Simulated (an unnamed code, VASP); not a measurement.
## AlP in VASP and in the unnamed code

```xyz
2
Lattice="0.0000 2.6887 2.6887 2.6887 0.0000 2.6887 2.6887 2.6887 0.0000" Properties=species:S:1:pos:R:3 pbc="T T T"
P     4.0330    4.0330    4.0330
Al    0.0000    0.0000    0.0000
```

Alike in both runs: task single point; functional RPBE; dispersion D3(BJ); k mesh 8 × 8 × 8; no spin polarisation.

|  | VASP | unnamed code |
| --- | --- | --- |
| version | VASP 6.6.1 | unnamed code |
| potentials or method | VASP PAW PBE potentials, release 64 (P, Al) | unnamed-code PAW |
| plane-wave cutoff (eV) | 500 | 420 |
| occupations | methfessel-paxton of order 1, width 0.05 eV | cold, width 0.05 eV |
| valence electrons in the cell | 8 | 8 |

|  | VASP | unnamed code | unnamed code less VASP |
| --- | --- | --- | --- |
| gap on the k mesh at the Fermi level (eV) | 1.56 | 1.56 | +0.004 |
| least direct gap on the mesh (eV) | 3.74 | 3.75 | +0.005 |
| pressure (GPa) | -3.2 | -3.0 | +0.28 |

VASP's potentials were made for PBE, not for RPBE.

How long it took:

- unnamed code: 1.5 s of wall time on 1 thread of an Arm Neoverse V2, started by `dft run input.yaml --threads 1 --pin off --max-ram 2560MiB --backend cpu --events-out ev --progress --plain --runs-dir out`.

Each time is that of a single run on a shared host, so it is rough. A run may also have computed things that aren't shown. The unnamed code was a development build. These times show the scale of the cost.
